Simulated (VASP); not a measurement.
Wanted: the native input for a VASP 6.6.1 run.

| Quantity | Value |
| --- | --- |
| Task | single point |
| Functional | PBE |
| Potentials or basis | VASP PAW PBE potentials, release 64 (Ge_d) |
| Cutoff | 520 eV |
| k mesh | 4 × 4 × 4 |
| Occupations | gaussian, width 0.1 eV |
| Spin | no spin polarisation |
| Dipole correction | no |
| Further INCAR settings | ALGO = Normal; EDIFF = 1e-06; NBANDS = 81 |

The structure of Ge lies in POSCAR:

```
Ge
1.0
    6.8409472047      0.0000000000      0.0000000000
    0.0000000000      6.8409472047      0.0000000000
    0.0000000000      0.0000000000      5.6380006291
Ge
10
Direct
    0.0487364767      0.7608631182      0.3366592660
    0.9512635233      0.2391368818      0.3366592660
    0.7391368818      0.5487364767      0.3366592660
    0.2608631182      0.4512635233      0.3366592660
    0.4512635233      0.2608631182      0.6633407340
    0.5487364767      0.7391368818      0.6633407340
    0.7608631182      0.0487364767      0.6633407340
    0.2391368818      0.9512635233      0.6633407340
    0.0000000000      0.0000000000      0.0000000000
    0.5000000000      0.5000000000      0.0000000000
```

The cell was generated, and may not be a known phase.

The input as run:

INCAR

```
  PREC = Accurate
  ENCUT = 520
  EDIFF = 1E-6
  ISMEAR = 0
  SIGMA = 0.1
  LREAL = False
  LASPH = True
  NELM = 100
  ALGO = Normal
  ISIF = 2
  LWAVE = False
  LCHARG = False
  GGA = PE
  NBANDS = 81
```

KPOINTS

```
regular mesh
0
Gamma
  4 4 4
```

Potentials or basis: VASP PAW PBE potentials, release 64 (Ge_d).

Command:

```sh
$ cat potpaw_PBE.64/Ge_d/POTCAR > POTCAR
$ mpirun -np 1 vasp_std > vasp.out
```

It gave:

```
Pressure               : -0.2 GPa
Largest force          : 0.020 eV/Å
Band gap on the k mesh : 0.15 eV (least direct gap 0.36 eV)
```

It took 7.8 min on 1 thread of Intel(R) Xeon(R) Processor (Emerald Rapids), on a shared host, peak memory 0.48 GiB.
